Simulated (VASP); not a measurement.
Crystal: Mn3RhPb.

```
Pb Rh Mn
1.0
     4.43984    0.00000    0.00000
     0.00000    4.43984    0.00000
     0.00000    0.00000    4.43984
Pb Rh Mn
1 1 3
Direct
  0.00000 0.00000 0.00000
  0.50000 0.50000 0.50000
  0.00000 0.50000 0.50000
  0.50000 0.00000 0.50000
  0.50000 0.50000 0.00000
```

Program: VASP 6.6.1. Alike in all runs: task single point; no spin polarisation; cell as given; k mesh 4 × 4 × 4; cutoff (eV) 500; smearing methfessel-paxton 0.0214 eV.

Task: Order these runs on this cell by their pressure, lowest first.
A. level PBE+U; potentials or basis VASP PAW PBE potentials, release 64 (Pb_d, Rh_pv, Mn_pv); U Rh d U = 5.0 eV
B. level PBE; potentials or basis VASP PAW PBE potentials, release 64 (Pb_d, Rh_pv, Mn_pv)
C. level LDA; potentials or basis VASP PAW LDA potentials, release 64 (Pb_d, Rh_pv, Mn_pv)

Result: C (-5.5 GPa), A (1.5 GPa), B (3.9 GPa).

Caveats: the run has no spin polarisation; the cell stands under tension (at least some runs); the cell stands under pressure (at least some runs); U without spin polarisation on a metal has little footing (at least some runs); the U is typed as a test and isn't derived for this compound (at least some runs).

Wall-clock times with 5 atoms in the input: LDA single point, 20 s; PBE single point, 23 s; PBE+U single point, 23 s. They ran on one MPI rank of Intel Xeon Platinum 8375C (Ice Lake). Launch command: `mpirun -np 1 vasp_std > vasp.out`. Each time covers all that its run computed. The hosts were shared, so the times are rough.
